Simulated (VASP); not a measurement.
Write the native input for VASP 6.6.1 that does the following.

| Property | Result |
| --- | --- |
| Task | single point |
| Functional | PBE |
| Potentials or basis | VASP PAW PBE potentials, release 64 (P, Ir) |
| Cutoff | 400 eV |
| k mesh | 18 × 18 × 18 |
| Occupations | gaussian, width 0.1 eV |
| Spin | no spin polarisation |
| Dipole correction | no |
| k mesh for the DOS | 27 × 27 × 27 |
| Occupations for the DOS | tetrahedron |
| Further INCAR settings | ALGO = Normal; EDIFF = 1e-06; NBANDS = 14 |

PIr:

```
P Ir
1.0
     0.00000    2.62620    2.62620
     2.62620    0.00000    2.62620
     2.62620    2.62620    0.00000
P Ir
1 1
Direct
  0.25000 0.25000 0.25000
  0.00000 0.00000 0.00000
```

The input as run:

POSCAR

```
PIr
1.0
    0.0000000000      2.6262035531      2.6262035531
    2.6262035531      0.0000000000      2.6262035531
    2.6262035531      2.6262035531      0.0000000000
P Ir
1 1
Direct
    0.2500000000      0.2500000000      0.2500000000
    0.0000000000      0.0000000000      0.0000000000
```

INCAR.step1

```
SYSTEM = PIr
PREC = Accurate ; ENCUT = 400
EDIFF = 1E-6 ; ISMEAR = 0
SIGMA = 0.1 ; LREAL = .False.
LASPH = .True. ; NELM = 120
ALGO = Normal ; ISIF = 2
LWAVE = .False. ; LCHARG = .True.
LMAXMIX = 4 ; GGA = PE
NBANDS = 14 ; GGA_COMPAT = .False.
NEDOS = 2001 ; LORBIT = 11
```

KPOINTS.step1

```
Automatic mesh
0
Gamma
  18 18 18
  0 0 0
```

INCAR.step2

```
SYSTEM = PIr
PREC = Accurate ; ENCUT = 400
EDIFF = 1E-6 ; ISMEAR = -5
SIGMA = 0.1 ; LREAL = .False.
LASPH = .True. ; NELM = 120
ALGO = Normal ; ISIF = 2
LWAVE = .False. ; LCHARG = .False.
LMAXMIX = 4 ; GGA = PE
LORBIT = 10 ; NBANDS = 14
NEDOS = 1001 ; ICHARG = 11
GGA_COMPAT = .False.
```

KPOINTS.step2

```
Automatic mesh
0
Gamma
  27 27 27
  0 0 0
```

Potentials or basis: VASP PAW PBE potentials, release 64 (P, Ir).

The run is started by

```sh
$ cat potpaw_PBE.64/P/POTCAR potpaw_PBE.64/Ir/POTCAR > POTCAR
$ cp INCAR.step1 INCAR
$ cp KPOINTS.step1 KPOINTS
$ mpirun -np 1 vasp_std > vasp.out
$ cp INCAR.step2 INCAR
$ cp KPOINTS.step2 KPOINTS
$ mpirun -np 1 vasp_std > vasp.out
```

It gave:

The valence electrons inside the program's atomic spheres are P 2.45; Ir 8.59.

Run time: 120 s on 1 thread of Intel Xeon 8481C, on a shared host, peak memory 0.3 GiB.
